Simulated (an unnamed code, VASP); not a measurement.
Two plane-wave programs on GaP

```
Ga P
1.0
     3.88110    0.00000    0.00000
    -1.94055    3.36113    0.00000
     0.00000    0.00000   18.29081
Ga P
2 2
Direct
  0.33333 0.66667 0.26764
  0.00000 0.00000 0.57137
  0.66667 0.33333 0.24603
  0.33333 0.66667 0.54975
```

Alike in both runs: task single point; functional PBE; dispersion D3(BJ); k mesh 9 × 9 × 1; occupations gaussian, width 0.05 eV; no spin polarisation.

|  | VASP | unnamed code |
| --- | --- | --- |
| version | VASP 6.6.1 | unnamed code |
| potentials or method | VASP PAW PBE potentials, release 64 (Ga_d, P), cutoff 400 eV | scalar-relativistic, plane waves, PAW |
| valence electrons in the cell | 36 | 36 |

```csv
,VASP,unnamed code,unnamed code less VASP
gap on the k mesh at the Fermi level (eV),0.95,0.94,-0.017
least direct gap on the mesh (eV),1.37,1.36,-0.010
rms of the force components (eV/Å),0.018,0.017,-0.0007
```

Run times:

- unnamed code: 2.1 s of wall time on 4 threads of an Arm Neoverse V1, started by `dft run input.yaml --threads 4 --pin off --max-ram 12288MiB --backend cpu --events-out ev --progress --plain --runs-dir out`.

Each run was timed once on a shared host, so it is rough. A time includes anything else that the run computed. The unnamed code was a development build.
